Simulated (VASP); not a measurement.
Runs of VASP 6.6.1 on KCl. Symmetry: Fm-3m, No. 225, cubic system. The conventional cell has a = 6.290 Å, b = 6.290 Å, c = 6.290 Å, α = 90.00°, β = 90.00°, γ = 90.00°. K (site symmetry m-3m) has 6 Cl at 3.14 Å within 4.1 Å. Within 4.1 Å of Cl (site symmetry m-3m) lie 6 K at 3.14 Å. 

```csv
level,potentials or basis,k mesh,cutoff (eV),gap on the mesh (eV),pressure (GPa)
r2SCAN,"VASP PAW PBE potentials, release 64 (K_sv, Cl)",4 × 4 × 4,550,5.84,0.0
LDA,"VASP PAW LDA potentials, release 64 (K_sv, Cl)",4 × 4 × 4,500,4.75,-1.9
PBEsol,"VASP PAW PBE potentials, release 64 (K_sv, Cl)",4 × 4 × 4,500,(b),(a)
PBE,"VASP PAW PBE potentials, release 64 (K_sv, Cl)",8 × 8 × 8,500,5.19,0.8
PBE,"VASP PAW PBE potentials, release 64 (K_sv, Cl)",4 × 4 × 4,500,5.19,0.8
PBE,"VASP PAW PBE potentials, release 64 (K_sv, Cl)",2 × 2 × 2,500,(c),1.2
```

Alike in all rows: no spin polarisation; cell a = 4.447 Å, angles 60.0°, 2 atoms; smearing gaussian 0.01 eV.

Question: Fill in the values left out.

Answer: (a) -0.4; (b) 5.03; (c) 5.16.

Caveats: some runs use coarse meshes; the PAW data sets were made with another functional, which shifts forces and pressure a little (at least some runs).

A k mesh can miss the band edges.

Wall time of the runs with 2 atoms in the input: LDA single point, 5.5 s; PBEsol single point, 6.5 s; PBE single point (2 runs), 4.2 to 17 s each; r2SCAN single point, 45 s. They ran on one MPI rank of AMD EPYC 7R13 (Zen 3). Launch command: `mpirun -np 1 vasp_std > vasp.out`. This isn't a like-for-like benchmark. The hosts were shared, so the times are rough.
